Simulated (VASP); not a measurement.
# TaS2 (r.a) in VASP: single point with PBEsol+D4

Aim: the single point of TaS2 (r.a) with PBEsol+D4.

Everything below comes from runs of VASP 6.6.1. Logs are shortened: lines on timing, memory, paths and dates and some standing lists are left out, and cuts for length are marked.

## Step 1: The cell of the first run

The cell holds a slab with vacuum, 3 atoms: a = 3.238 Å, b = 3.238 Å, c = 24.520 Å, α = 90.00°, β = 90.00°, γ = 120.00°.

## Step 2: Single point, PBEsol+D4

The input, INCAR:

```
SYSTEM = TaS2
  PREC = Accurate
  ENCUT = 400
  EDIFF = 1E-6
  ISMEAR = 0
  SIGMA = 0.04
  LREAL = .False.
  LASPH = .True.
  NELM = 120
  ALGO = Normal
  ISIF = 2
  LWAVE = .False.
  LCHARG = .False.
  LDIPOL = .True.
  IDIPOL = 3
  DIPOL = 0.5 0.5 0.376
  GGA = PS
  IVDW = 13
  NBANDS = 18
  GGA_COMPAT = .False.
  NELMDL = -8
```

The input, KPOINTS:

```
regular mesh
0
Gamma
  12 12 1
  0 0 0
```

The input, POSCAR:

```
TaS2
1.0
    3.2376258951      0.0000000000      0.0000000000
   -1.6188129476      2.8038662731      0.0000000000
    0.0000000000      0.0000000000     24.5200000000
S Ta
2 1
Direct
    0.6666666667      0.3333333333      0.3118412616
    0.6666666667      0.3333333333      0.4403434460
    0.3333333333      0.6666666667      0.3762068851
```

Potentials or basis: VASP PAW PBE potentials, release 64 (S, Ta_pv).

Started as:

```sh
> cat potpaw_PBE.64/S/POTCAR potpaw_PBE.64/Ta_pv/POTCAR > POTCAR
> mpirun -np 1 vasp_std > vasp.out
```

OUTCAR:

```text
SYSTEM = TaS2
   PREC = Accurate
   ENCUT = 400
   EDIFF = 1E-6
   ISMEAR = 0
   LREAL = .False.
   LASPH = .True.
   NELM = 120
   ISIF = 2
   GGA = PS
   IVDW = 13
   NELMDL = -8

 ion  position               nearest neighbor table
   1  0.667  0.333  0.312-   3 2.45   3 2.45   3 2.45
   2  0.667  0.333  0.440-   3 2.44   3 2.44   3 2.44
   3  0.333  0.667  0.376-   2 2.44   2 2.44   2 2.44   1 2.45   1 2.45   1 2.45

  LATTYP: Found a hexagonal cell.
 ALAT       =     3.2376258951
 C/A-ratio  =     7.5734506686

  Lattice vectors:

 A1 = (   3.2376258951,   0.0000000000,   0.0000000000)
 A2 = (  -1.6188129476,   2.8038662731,   0.0000000000)
 A3 = (   0.0000000000,   0.0000000000,  24.5200000000)

Analysis of symmetry for initial positions (statically):
=====================================================================
 Subroutine PRICEL returns:
 Original cell was already a primitive cell.

 Routine SETGRP: Setting up the symmetry group for a
 hexagonal supercell.

 Subroutine GETGRP returns: Found  6 space group operations
 (whereof  6 operations were pure point group operations)
 out of a pool of 24 trial point group operations.

The static configuration has the point symmetry C_3v.

Analysis of symmetry for dynamics (positions and initial velocities):
=====================================================================
 Subroutine PRICEL returns:
 Original cell was already a primitive cell.

 Routine SETGRP: Setting up the symmetry group for a
 hexagonal supercell.

 Subroutine GETGRP returns: Found  6 space group operations
 (whereof  6 operations were pure point group operations)
 out of a pool of 24 trial point group operations.

The dynamic configuration has the point symmetry C_3v.

 Subroutine INISYM returns: Found  6 space group operations
 (whereof  6 operations are pure point group operations),
 and found     1 'primitive' translations

----------------------------------------------------------------------------------------

                                     Primitive cell

  volume of cell :     222.5894

  direct lattice vectors                    reciprocal lattice vectors
     3.237625895  0.000000000  0.000000000     0.308868298  0.178325195  0.000000000
[... 85 lines left out ...]
   NSW    =      0    number of steps for IOM
   IBRION =     -1    ionic relax: 0-MD 1-quasi-New 2-CG
   NFREE  =      0    steps in history (QN), initial steepest desc. (CG)
   ISIF   =      2    stress and relaxation
   ISYM   =      2    0-nonsym 1-usesym 2-fastsym
   POTIM  = 0.5000    time-step for ionic-motion
   TEBEG  =    0.0;   TEEND  =   0.0 temperature during run
   PSTRESS=    0.0 pullay stress
   NELECT =      23.0000    total number of electrons
   NUPDOWN=      -1.0000    fix difference up-down
   EMIN   =  10.00;   EMAX   =-10.00  energy-range for DOS
   EFERMI =   0.00;   METHOD = LEGACY
   ISMEAR =     0;   SIGMA  =   0.04  broadening in eV -4-tet -1-fermi 0-gaus
   EFERMI_NEDOS =   21; number of points for ismear=-14 and -15
   IALGO  =     38    algorithm
   IMIX   =      4    mixing-type and parameters
     AMIX     =   0.40;   BMIX     =  1.00
     AMIX_MAG =   1.60;   BMIX_MAG =  1.00
  volume/ion in A,a.u.               =      74.20       500.70
  Fermi-wavevector in a.u.,A,eV,Ry     =   0.768215  1.451715  8.029531  0.590154
  Thomas-Fermi vector in A             =   1.868939
   LORBIT       =      0    0 simple, 1 ext, 2 COOP (PROOUT), +10 PAW based schemes
   GGA     = PS    functional components
   LHFCALC =     F    Hartree Fock is set to
   AEXX    =    0.0000 exact exchange contribution
   IVDW    =    13    specifies the selected vdW correction
   LEPSILON=     F    determine dielectric tensor
   LRPA    =     F    only Hartree local field effects (RPA)
 non-spin polarized calculation
 Gauss-broadening in eV      SIGMA  =   0.04
  energy-cutoff  :      400.00
  volume of cell :      222.59
 maximum number of plane-waves:      4069
 NGX is ok and might be reduce to    24
   NGX = 11   NGY = 11   NGZ = 79

 dipolmoment           0.000000      0.000000      0.000114 electrons x Angstroem

 number of electron      23.0000004 magnetization

 dipolmoment           0.000000      0.000000     -0.000678 electrons x Angstroem

 Free energy of the ion-electron system (eV)
  ---------------------------------------------------
  ext. energy  EPLUGINS =         0.00000000
  ---------------------------------------------------
  free energy    TOTEN  =       -24.56185068 eV

  energy without entropy =      -24.55991421  energy(sigma->0) =      -24.56088245

 E-fermi :  -3.2259     XC(G=0):  -3.0888

 val. band max:       -3.2484860401   @ k =   0.2500   0.0000   0.0000
 cond. band min:      -3.0930892291   @ k =   0.3333   0.1667   0.0000
 fundamental gap:      0.1553968110
 Fermi energy:        -3.2259002022

 k-point     1 :       0.0000    0.0000    0.0000
  band No.  band energies     occupation
      1     -37.4625      2.00000
      2     -37.2757      2.00000
      3     -37.2757      2.00000
      4     -17.4044      2.00000
      5     -15.7775      2.00000
      6      -9.0259      2.00000
[... 376 lines left out ...]
      5     -15.0191      2.00000
      6      -8.3732      2.00000
[... 10 lines left out ...]
     17       3.9629      0.00000
     18       4.4002      0.00000

------------------------ aborting loop because EDIFF is reached ----------------------------------------

 vacuum level on the upper side and lower side of the slab       (xc-potential included)        -0.014        -0.001

  DFT-D4 for vdW energy calculation

  Edisp (eV):   -0.38000

  FORCE on cell =-STRESS in cart. coord.  units (eV):
  Direction    XX          YY          ZZ          XY          YZ          ZX
  --------------------------------------------------------------------------------------
  -------------------------------------------------------------------------------------
  Total       1.50131     1.50131     0.00897    -0.00000     0.00000     0.00000
  in kB      10.80630    10.80630     0.06460    -0.00000     0.00000     0.00000
  external pressure =        7.23 kB  Pullay stress =        0.00 kB

 VOLUME and BASIS-vectors are now :
 -----------------------------------------------------------------------------
  energy-cutoff  :      400.00
  volume of cell :      222.59
      direct lattice vectors                 reciprocal lattice vectors
     3.237625895  0.000000000  0.000000000     0.308868298  0.178325195  0.000000000
    -1.618812948  2.803866273  0.000000000     0.000000000  0.356650390  0.000000000
     0.000000000  0.000000000 24.520000000     0.000000000  0.000000000  0.040783034

 POSITION                                       TOTAL-FORCE (eV/Angst)
 -----------------------------------------------------------------------------------
      1.61881      0.93462      7.64635        -0.000000      0.000000      0.026751
      1.61881      0.93462     10.79722         0.000000      0.000000      0.045495
     -0.00000      1.86924      9.22459         0.000000     -0.000000     -0.072246
 -----------------------------------------------------------------------------------
    total drift:                               -0.000000      0.000000     -0.000110

  FREE ENERGIE OF THE ION-ELECTRON SYSTEM (eV)
  ---------------------------------------------------
  free  energy   TOTEN  =       -24.9418544565 eV

  energy  without entropy=      -24.9399179800  energy(sigma->0) =      -24.94088622

 vacuum level on the upper side and lower side of the slab         2.694         2.708
```

It used 310 s of CPU time on 1 thread of AMD EPYC 7R13 Processor (Zen 3), with other jobs on the host.

What came out:

```
Free energy                : -24.9419 eV
Largest force              : 0.072 eV/Å
Dispersion energy per atom : -0.127 eV
```

Forces on the atoms (eV/Å):
```
S    0.000  0.000  0.027
S    0.000  0.000  0.045
Ta   0.000  0.000 -0.072
```

Levels at points of the mesh, in eV from the Fermi level:
| k point | band 8 | band 9 | band 10 | band 11 | band 12 | band 13 | band 14 | band 15 |
| --- | --- | --- | --- | --- | --- | --- | --- | --- |
| (0.00, 0.00, 0.00) | -2.21 | -1.68 | -1.00 | -1.00 | 0.89 | 3.60 | 3.60 | 3.63 |
| (0.50, 0.00, 0.00) | -3.85 | -2.79 | -1.64 | -0.94 | -0.26 | 4.15 | 4.44 | 4.65 |

Caveat: the PAW data sets were made with another functional, which shifts forces and pressure a little; spin-orbit coupling is left out, which moves the levels of the heavy elements.
